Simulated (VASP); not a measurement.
Here is a VASP 6.6.1 calculation.

Contents of INCAR:

```
  ALGO = Normal
  DIPOL = 0.5 0.5 0.500
  EDIFF = 1E-6
  EFIELD = -0.3
  ENCUT = 400
  GGA = PE
  GGA_COMPAT = False
  IDIPOL = 3
  ISIF = 2
  ISMEAR = -1
  LASPH = True
  LCHARG = False
  LDIPOL = True
  LREAL = False
  LWAVE = False
  NBANDS = 14
  NELM = 120
  NELMDL = -8
  PREC = Accurate
  SIGMA = 0.08
```

The input KPOINTS:

```
k-points
0
Gamma
  16 16 1
```

File POSCAR:

```
Al
1.0
    2.8574853682      0.0000000000      0.0000000000
   -1.4287426841      2.4746549198      0.0000000000
    0.0000000000      0.0000000000     22.9994000000
Al
4
Direct
    0.0000000000      0.0000000000      0.3467818715
    0.3333333333      0.6666666667      0.4493921349
    0.6666666667      0.3333333333      0.5506078635
    0.0000000000      0.0000000000      0.6532181295
```

Potentials or basis: VASP PAW PBE potentials, release 64 (Al).

Run with:

```console
$ cat potpaw_PBE.64/Al/POTCAR > POTCAR
$ mpirun -np 1 vasp_std > vasp.out
```

Estimate the band gap on the k mesh.

zero (bands 6 and 7 overlap by 2.45 eV).

Estimate the largest force.

0.004 eV/Å.

Forces on the atoms (eV/Å):
```
Al   0.000  0.000  0.001
Al   0.000  0.000 -0.004
Al   0.000  0.000 -0.001
Al   0.000  0.000  0.004
```

Run time: the PBE single point behind this (4 atoms in its input) needed 60 s on one MPI rank of Intel Xeon 8481C. The host was shared, so the time is rough.
